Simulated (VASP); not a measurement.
Here is a VASP 6.6.1 calculation.

Contents of INCAR:

```
ALGO = Normal
DIPOL = 0.5 0.5 0.667
EDIFF = 1E-6
ENCUT = 410
GGA = PE
GGA_COMPAT = False
IDIPOL = 3
ISIF = 2
ISMEAR = 0
IVDW = 12
LASPH = True
LCHARG = False
LDIPOL = True
LREAL = False
LWAVE = False
NBANDS = 21
NELM = 120
NELMDL = -8
PREC = Accurate
SIGMA = 0.04
```

KPOINTS

```
k-points
0
Gamma
  12 12 1
```

POSCAR

```
Ge
1.0
    3.9474320156      0.0000000000      0.0000000000
   -1.9737160078      3.4185764052      0.0000000000
    0.0000000000      0.0000000000     24.0800000000
Ge
2
Direct
    0.3333333333      0.6666666667      0.6523336970
    0.0000000000      0.0000000000      0.6821260913
```

Potentials or basis: VASP PAW PBE potentials, release 64 (Ge_d).

Command:

```bash
$ cat potpaw_PBE.64/Ge_d/POTCAR > POTCAR
$ mpirun -np 1 vasp_std > vasp.out
```

Problem. What does it give for the dispersion energy per atom?

Solution. -0.160 eV.

Problem. What does it give for the band gap on the k mesh?

Solution. Zero (filled and empty bands touch).

Problem. What does it give for the largest force?

Solution. 0.014 eV/Å.

Forces on the atoms (eV/Å):
```
Ge   0.000  0.000  0.014
Ge   0.000  0.000 -0.014
```

The PBE+D3(BJ) single point behind this (2 atoms in its input) needed 2.6 min on one MPI rank of Intel Xeon 8481C. The host was shared with other jobs, which can slow a run.
